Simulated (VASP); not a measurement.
A run of VASP 6.6.1 is set up as follows.

INCAR

```
SYSTEM = WS2
  ALGO = Normal
  EDIFF = 1E-6
  ENCUT = 500
  GGA_COMPAT = .False.
  ISIF = 2
  ISMEAR = -1
  LASPH = .True.
  LCHARG = .False.
  LREAL = .False.
  LWAVE = .False.
  NBANDS = 20
  NELM = 120
  PREC = Accurate
  SIGMA = 0.02
```

KPOINTS

```
k-points
0
Gamma
  8 8 8
  0 0 0
```

The input POSCAR:

```
WS2
1.0
    0.0000000000      2.9311595479      2.9311595479
    2.9311595479      0.0000000000      2.9311595479
    2.9311595479      2.9311595479      0.0000000000
W S
1 2
Direct
    0.0000000000      0.0000000000      0.0000000000
    0.2500000000      0.2500000000      0.2500000000
    0.7500000000      0.7500000000      0.7500000000
```

Potentials or basis: VASP PAW LDA potentials, release 64 (W_sv, S).

Command:

```sh
$ cat potpaw_LDA.64/W_sv/POTCAR potpaw_LDA.64/S/POTCAR > POTCAR
$ mpirun -np 1 vasp_std > vasp.out
```

Estimate the pressure.

-7.1 GPa.

Predict the band gap on the k mesh.

zero (bands 13 and 14 overlap by 1.14 eV).

Caveat: the cell stands under tension; the structure was generated, so it needn't be the stable form of WS2; spin-orbit coupling is left out, which moves the levels of the heavy elements.

Run time: the LDA single point behind this (3 atoms in its input) needed 66 s of wall time on one MPI rank of Intel Xeon (Emerald Rapids). The host was shared with other jobs, which can slow a run.
